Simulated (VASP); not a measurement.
Y:

```
Y
1.0
     3.83630    0.00000    0.00000
    -1.91815    3.32233    0.00000
     0.00000    0.00000   12.59577
Y
4
Direct
  0.00000 0.00000 0.00000
  0.33333 0.66667 0.25000
  0.00000 0.00000 0.50000
  0.66667 0.33333 0.75000
```

```yaml
Program: VASP 6.6.1
Task: relaxation of cell and atoms
Functional: PBE
Dispersion: D3(BJ)
Potentials_or_basis: VASP PAW PBE potentials, release 64 (Y_sv)
Cutoff: 600 eV
k_mesh: 12 × 12 × 4
Occupations: gaussian, width 0.1 eV
Spin: no spin polarisation
```

At the start: pressure -7.0 GPa; volume 40.13 Å³/atom.

**Question.** How do energy, volume and symmetry change on relaxing?

**Answer.** Over 10 steps the energy falls by 244.5 meV/atom and the volume is 30.96 Å³/atom (-22.9 %); space group P6_3/mmc (No. 194, to 0.1 Å) before and after.

The path:
```tsv
step	energy change (eV)	largest force (eV/Å)	pressure (GPa)	volume (Å³)
1	0.0000	0.0000	-7.03	160.54
2	-0.9764	0.0000	0.29	122.98
3	-0.9770	0.0000	0.08	123.74
4	-0.9766	0.0000	-0.26	124.42
5	-0.9775	0.0000	-0.20	124.42
6	-0.9776	0.0000	-0.20	124.41
7	-0.9776	0.0000	-0.19	124.41
8	-0.9776	0.0000	-0.20	124.41
9	-0.9780	0.0000	0.06	123.65
10	-0.9780	0.0000	0.00	123.83
```

Final structure:
```xyz
4
Lattice="3.5399 0.0000 0.0000 -1.7699 3.0656 0.0000 0.0000 0.0000 11.4105" Properties=species:S:1:pos:R:3 pbc="T T T"
Y     0.0000    0.0000    0.0000
Y     0.0000    2.0437    2.8526
Y     0.0000    0.0000    5.7053
Y     1.7699    1.0219    8.5579
```

Caveat: the volume moved by over 15 % at a fixed basis, so the end points are rough.

Timing: the PBE+D3(BJ) cell relaxation behind this (4 atoms in its input) took 60 min (wall time) on one MPI rank of Intel Xeon 8259CL. Command: `mpirun -np 1 vasp_std > vasp.out`. The host was shared with other jobs, which can slow a run.
